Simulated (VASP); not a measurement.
# SiPtPb3 (Pm-3m) in VASP: further runs

SiPtPb3 is run at these levels: PBE; tasks: single point.

Program: VASP 6.6.1. These are calculated values, not measurements. Logs are shortened: lines on timing, memory, paths and dates and some standing lists are left out, and cuts for length are marked.

## (1) The cell of the first run

Symmetry: Pm-3m, No. 221, cubic system. The conventional cell has a = 5.388 Å, b = 5.388 Å, c = 5.388 Å, α = 90.00°, β = 90.00°, γ = 90.00°. Within 5.0 Å of Si (site symmetry m-3m) lie 12 Pb at 3.81 Å and 8 Pt at 4.67 Å. Pt (site symmetry m-3m) has 6 Pb at 2.69 Å within 3.6 Å. Within 3.6 Å of Pb (site symmetry 4/mmm) lie 2 Pt at 2.69 Å.

## (2) Single point, PBE

Contents of INCAR:

```
ALGO = Normal ; EDIFF = 1E-6
ENCUT = 500 ; GGA = PE
GGA_COMPAT = F ; ISIF = 2
ISMEAR = 0 ; LASPH = T
LCHARG = T ; LELF = T
LREAL = F ; LVHAR = T
LWAVE = F ; NBANDS = 36
NELM = 120 ; PREC = Accurate
SIGMA = 0.1
```

Contents of KPOINTS:

```
k-points
0
Gamma
  4 4 4
```

Contents of POSCAR:

```
SiPtPb3
1.0
    5.3884502497      0.0000000000      0.0000000000
    0.0000000000      5.3884502497      0.0000000000
    0.0000000000      0.0000000000      5.3884502497
Si Pt Pb
1 1 3
Direct
    0.0000000000      1.0000000000      0.0000000000
    0.5000000000      0.5000000000      0.5000000000
    1.0000000000      0.5000000000      0.5000000000
    0.5000000000      1.0000000000      0.5000000000
    0.5000000000      0.5000000000      1.0000000000
```

Potentials or basis: VASP PAW PBE potentials, release 64 (Si, Pt, Pb_d).

Launch:

```sh
$ cat potpaw_PBE.64/Si/POTCAR potpaw_PBE.64/Pt/POTCAR potpaw_PBE.64/Pb_d/POTCAR > POTCAR
$ mpirun -np 1 vasp_std > vasp.out
```

OUTCAR:

```text
EDIFF = 1E-6
   ENCUT = 500
   GGA = PE
   ISIF = 2
   ISMEAR = 0
   LASPH = T
   LREAL = F
   NELM = 120
   PREC = Accurate

 ion  position               nearest neighbor table
   1  0.000  0.000  0.000-
   2  0.500  0.500  0.500-   3 2.69   4 2.69   5 2.69   5 2.69   4 2.69   3 2.69
   3  0.000  0.500  0.500-   2 2.69   2 2.69   5 3.81   5 3.81   4 3.81   4 3.81   4 3.81   5 3.81
                             5 3.81   4 3.81
   4  0.500  0.000  0.500-   2 2.69   2 2.69   5 3.81   5 3.81   3 3.81   3 3.81   5 3.81   5 3.81
                             3 3.81   3 3.81
   5  0.500  0.500  0.000-   2 2.69   2 2.69   4 3.81   3 3.81   3 3.81   4 3.81   4 3.81   4 3.81
                             3 3.81   3 3.81

  LATTYP: Found a simple cubic cell.
 ALAT       =     5.3884502497

  Lattice vectors:

 A1 = (   5.3884502497,   0.0000000000,   0.0000000000)
 A2 = (   0.0000000000,   5.3884502497,   0.0000000000)
 A3 = (   0.0000000000,   0.0000000000,   5.3884502497)

Analysis of symmetry for initial positions (statically):
=====================================================================
 Subroutine PRICEL returns:
 Original cell was already a primitive cell.

 Routine SETGRP: Setting up the symmetry group for a
 simple cubic supercell.

 Subroutine GETGRP returns: Found 48 space group operations
 (whereof 48 operations were pure point group operations)
 out of a pool of 48 trial point group operations.

The static configuration has the point symmetry O_h .

Analysis of symmetry for dynamics (positions and initial velocities):
=====================================================================
 Subroutine PRICEL returns:
 Original cell was already a primitive cell.

 Routine SETGRP: Setting up the symmetry group for a
 simple cubic supercell.

 Subroutine GETGRP returns: Found 48 space group operations
 (whereof 48 operations were pure point group operations)
 out of a pool of 48 trial point group operations.

The dynamic configuration has the point symmetry O_h .

 Subroutine INISYM returns: Found 48 space group operations
 (whereof 48 operations are pure point group operations),
 and found     1 'primitive' translations

----------------------------------------------------------------------------------------

                                     Primitive cell

  volume of cell :     156.4558

  direct lattice vectors                    reciprocal lattice vectors
     5.388450250  0.000000000  0.000000000     0.185582116  0.000000000  0.000000000
     0.000000000  5.388450250  0.000000000     0.000000000  0.185582116  0.000000000
     0.000000000  0.000000000  5.388450250     0.000000000  0.000000000  0.185582116

  length of vectors
     5.388450250  5.388450250  5.388450250     0.185582116  0.185582116  0.185582116

  position of ions in fractional coordinates (direct lattice)
     0.000000000  0.000000000  0.000000000
     0.500000000  0.500000000  0.500000000
     0.000000000  0.500000000  0.500000000
     0.500000000  0.000000000  0.500000000
     0.500000000  0.500000000  0.000000000

  ion indices of the primitive-cell ions
   primitive index   ion index
                 1           1
                 2           2
                 3           3
                 4           4
                 5           5

----------------------------------------------------------------------------------------

 KPOINTS: k-points

Automatic generation of k-mesh.
 Grid dimensions read from file:
 generate k-points for:    4    4    4

 Generating k-lattice:

  Cartesian coordinates                     Fractional coordinates (reciprocal lattice)
     0.046395529  0.000000000  0.000000000     0.250000000  0.000000000  0.000000000
     0.000000000  0.046395529  0.000000000     0.000000000  0.250000000  0.000000000
     0.000000000  0.000000000  0.046395529     0.000000000  0.000000000  0.250000000

  Length of vectors
     0.046395529  0.046395529  0.046395529

  Shift w.r.t. Gamma in fractional coordinates (k-lattice)
     0.000000000  0.000000000  0.000000000

 Subroutine IBZKPT returns following result:
 ===========================================

 Found     10 irreducible k-points:

 Following reciprocal coordinates:
            Coordinates               Weight
  0.000000  0.000000  0.000000      1.000000
  0.250000  0.000000  0.000000      6.000000
  0.500000  0.000000  0.000000      3.000000
  0.250000  0.250000  0.000000     12.000000
  0.500000  0.250000  0.000000     12.000000
  0.500000  0.500000  0.000000      3.000000
  0.250000  0.250000  0.250000      8.000000
  0.500000  0.250000  0.250000     12.000000
  0.500000  0.500000  0.250000      6.000000
  0.500000  0.500000  0.500000      1.000000
   k-points           NKPTS =     10   k-points in BZ     NKDIM =     10   number of bands    NBANDS=     36
   number of dos      NEDOS =    301   number of ions     NIONS =      5
   total plane-waves  NPLWV =  64000
   dimension x,y,z NGX =    40 NGY =   40 NGZ =   40
   dimension x,y,z NGXF=    80 NGYF=   80 NGZF=   80
   ions per type =               1   1   3
   NGX,Y,Z   is equivalent  to a cutoff of  12.34, 12.34, 12.34 a.u.
   NGXF,Y,Z  is equivalent  to a cutoff of  24.68, 24.68, 24.68 a.u.
 SYSTEM =  unknown system
   PREC   = accura    normal or accurate (medium, high low for compatibility)
   ISTART =      0    job   : 0-new  1-cont  2-samecut
   ICHARG =      2    charge: 1-file 2-atom 10-const
   ISPIN  =      1    spin polarized calculation?
   LNONCOLLINEAR =      F non collinear calculations
   LSORBIT =      F    spin-orbit coupling
   LASPH  =      T    aspherical Exc in radial PAW
   ENCUT  =  500.0 eV  36.75 Ry    6.06 a.u.   9.82  9.82  9.82*2*pi/ulx,y,z
   NELM   =    120;   NELMIN=  2; NELMDL= -5     # of ELM steps
   EDIFF  = 0.1E-05   stopping-criterion for ELM
   LREAL  =      F    real-space projection
   EDIFFG = 0.1E-04   stopping-criterion for IOM
   NSW    =      0    number of steps for IOM
   IBRION =     -1    ionic relax: 0-MD 1-quasi-New 2-CG
   NFREE  =      0    steps in history (QN), initial steepest desc. (CG)
   ISIF   =      2    stress and relaxation
   ISYM   =      2    0-nonsym 1-usesym 2-fastsym
   POTIM  = 0.5000    time-step for ionic-motion
   TEBEG  =    0.0;   TEEND  =   0.0 temperature during run
   PSTRESS=    0.0 pullay stress
   NELECT =      56.0000    total number of electrons
   NUPDOWN=      -1.0000    fix difference up-down
   EMIN   =  10.00;   EMAX   =-10.00  energy-range for DOS
   EFERMI =   0.00;   METHOD = LEGACY
   ISMEAR =     0;   SIGMA  =   0.10  broadening in eV -4-tet -1-fermi 0-gaus
   EFERMI_NEDOS =   21; number of points for ismear=-14 and -15
   IALGO  =     38    algorithm
   IMIX   =      4    mixing-type and parameters
     AMIX     =   0.40;   BMIX     =  1.00
     AMIX_MAG =   1.60;   BMIX_MAG =  1.00
  volume/ion in A,a.u.               =      31.29       211.16
  Fermi-wavevector in a.u.,A,eV,Ry     =   1.162359  2.196540 18.382539  1.351079
  Thomas-Fermi vector in A             =   2.298921
   LORBIT       =      0    0 simple, 1 ext, 2 COOP (PROOUT), +10 PAW based schemes
   GGA     = PE    functional components
   LHFCALC =     F    Hartree Fock is set to
   AEXX    =    0.0000 exact exchange contribution
   IVDW    =     0    specifies the selected vdW correction
   LEPSILON=     F    determine dielectric tensor
   LRPA    =     F    only Hartree local field effects (RPA)
 non-spin polarized calculation
 Gauss-broadening in eV      SIGMA  =   0.10
  energy-cutoff  :      500.00
  volume of cell :      156.46
 maximum number of plane-waves:      4012
 NGX is ok and might be reduce to    40

 number of electron      56.0000032 magnetization

 Free energy of the ion-electron system (eV)
  ---------------------------------------------------
  ext. energy  EPLUGINS =         0.00000000
  ---------------------------------------------------
  free energy    TOTEN  =       -19.73717080 eV

  energy without entropy =      -19.71498451  energy(sigma->0) =      -19.72607765

 E-fermi :   5.4236     XC(G=0):  -9.4117

 val. band max:        5.4000343854   @ k =   0.2500   0.0000   0.0000
 cond. band min:       5.4344426087   @ k =   0.5000   0.2500   0.0000
 fundamental gap:      0.0344082233
 Fermi energy:         5.4235797751

 k-point     1 :       0.0000    0.0000    0.0000
  band No.  band energies     occupation
      1     -11.9509      2.00000
      2     -11.8631      2.00000
      3     -11.8631      2.00000
      4     -11.8631      2.00000
      5     -11.8512      2.00000
      6     -11.8512      2.00000
[... 28 lines left out ...]
     35       9.8491      0.00000
     36       9.8502      0.00000

 k-point     2 :       0.2500    0.0000    0.0000
  band No.  band energies     occupation
      1     -11.9276      2.00000
      2     -11.8576      2.00000
      3     -11.8467      2.00000
      4     -11.8424      2.00000
      5     -11.8356      2.00000
      6     -11.8356      2.00000
[... 28 lines left out ...]
     35       9.2297      0.00000
     36       9.2297      0.00000

 k-point     3 :       0.5000    0.0000    0.0000
  band No.  band energies     occupation
      1     -11.9130      2.00000
      2     -11.8508      2.00000
      3     -11.8445      2.00000
      4     -11.8386      2.00000
      5     -11.8138      2.00000
      6     -11.8101      2.00000
[... 28 lines left out ...]
     35       8.3280      0.00000
     36       8.3280      0.00000
[... 196 lines left out ...]
 k-point     9 :       0.5000    0.5000    0.2500
  band No.  band energies     occupation
      1     -11.8397      2.00000
      2     -11.8393      2.00000
      3     -11.8356      2.00000
      4     -11.8356      2.00000
      5     -11.8254      2.00000
      6     -11.8060      2.00000
[... 28 lines left out ...]
     35       9.4739      0.00000
     36      12.0026      0.00000

 k-point    10 :       0.5000    0.5000    0.5000
  band No.  band energies     occupation
      1     -11.8482      2.00000
      2     -11.8380      2.00000
      3     -11.8380      2.00000
      4     -11.8380      2.00000
      5     -11.8154      2.00000
      6     -11.8154      2.00000
[... 28 lines left out ...]
     35      11.8973      0.00000
     36      11.8977      0.00000

------------------------ aborting loop because EDIFF is reached ----------------------------------------

  FORCE on cell =-STRESS in cart. coord.  units (eV):
  Direction    XX          YY          ZZ          XY          YZ          ZX
  --------------------------------------------------------------------------------------
  -------------------------------------------------------------------------------------
  Total        0.3699787      0.3699787      0.3699787      0.0000000     -0.0000000      0.0000000
  in kB        3.7887475      3.7887475      3.7887475      0.0000000     -0.0000000      0.0000000
  external PRESSURE =       3.7887475 kB  Pullay stress =       0.0000000 kB

 VOLUME and BASIS-vectors are now :
 -----------------------------------------------------------------------------
  energy-cutoff  :      500.00
  volume of cell :      156.46
      direct lattice vectors                 reciprocal lattice vectors
     5.388450250  0.000000000  0.000000000     0.185582116  0.000000000  0.000000000
     0.000000000  5.388450250  0.000000000     0.000000000  0.185582116  0.000000000
     0.000000000  0.000000000  5.388450250     0.000000000  0.000000000  0.185582116

 POSITION                                       TOTAL-FORCE (eV/Angst)
 -----------------------------------------------------------------------------------
      0.00000      0.00000      0.00000         0.000000      0.000000      0.000000
      2.69423      2.69423      2.69423         0.000000      0.000000      0.000000
      0.00000      2.69423      2.69423         0.000000      0.000000      0.000000
      2.69423      0.00000      2.69423         0.000000      0.000000      0.000000
      2.69423      2.69423      0.00000         0.000000      0.000000      0.000000
 -----------------------------------------------------------------------------------
    total drift:                               -0.000000     -0.000000     -0.000000

  FREE ENERGIE OF THE ION-ELECTRON SYSTEM (eV)
  ---------------------------------------------------
  free  energy   TOTEN  =       -19.7371707971 eV

  energy  without entropy=      -19.7149845069  energy(sigma->0) =      -19.72607765
```

It took 28 s on 1 thread of Intel Xeon 6975P-C (Granite Rapids), shared host; peak memory 0.26 GiB.

Results:

| Quantity | Value |
| --- | --- |
| Free energy | -19.7372 eV |
| Pressure | 0.4 GPa |
| Band gap on the k mesh | zero (bands 28 and 29 overlap by 1.10 eV) |

Caveat: spin-orbit coupling is left out, which moves the levels of the heavy elements.

## (3) Single point, PBE

This run uses another cell than the first one, of 31.44 Å³/atom.

Contents of INCAR:

```
PREC = Accurate ; ENCUT = 500
EDIFF = 1E-6 ; ISMEAR = 0
SIGMA = 0.1 ; LREAL = F
LASPH = T ; NELM = 120
ALGO = Normal ; ISIF = 2
LWAVE = F ; LCHARG = F
GGA = PE ; NBANDS = 36
GGA_COMPAT = F
```

Contents of KPOINTS:

```
regular mesh
0
Gamma
  4 4 4
```

Contents of POSCAR:

```
SiPtPb3
1.0
    5.3972142369      0.0000000000      0.0000000000
    0.0000000000      5.3972142369      0.0000000000
    0.0000000000      0.0000000000      5.3972142369
Si Pt Pb
1 1 3
Direct
    0.0000000000      0.0000000000      0.0000000000
    0.5000000000      0.5000000000      0.5000000000
    0.0000000000      0.5000000000      0.5000000000
    0.5000000000      0.0000000000      0.5000000000
    0.5000000000      0.5000000000      0.0000000000
```

Potentials or basis: VASP PAW PBE potentials, release 64 (Si, Pt, Pb_d).

Launch:

```sh
$ cat potpaw_PBE.64/Si/POTCAR potpaw_PBE.64/Pt/POTCAR potpaw_PBE.64/Pb_d/POTCAR > POTCAR
$ mpirun -np 1 vasp_std > vasp.out
```

Run time: 27 s. Hardware: 1 thread of Intel Xeon 6975P-C (Granite Rapids), shared host; peak memory 0.26 GiB.

The run converged. Its results:

- Free energy: -19.7388 eV
- Pressure: 0.1 GPa
- Band gap on the k mesh: zero (bands 28 and 29 overlap by 1.10 eV)

Levels at points of the mesh, in eV from the Fermi level:
```
           k point  band 25  band 26  band 27  band 28  band 29  band 30  band 31  band 32
(0.00, 0.00, 0.00)    -2.87    -1.43    -1.43     0.62     0.62     0.62     1.59     1.59
(0.50, 0.00, 0.00)    -1.87    -1.37    -0.50    -0.50    -0.49     0.25     0.87     1.40
(0.50, 0.50, 0.00)    -1.15    -1.15    -0.88    -0.55    -0.02     0.08     1.17     1.17
(0.50, 0.50, 0.50)    -4.40    -1.72    -1.72    -1.72     3.38     3.38     3.38     4.19
```

Caveat: spin-orbit coupling is left out, which moves the levels of the heavy elements.

The gap in the log of VASP goes by the Fermi energy; the results here count the filled bands.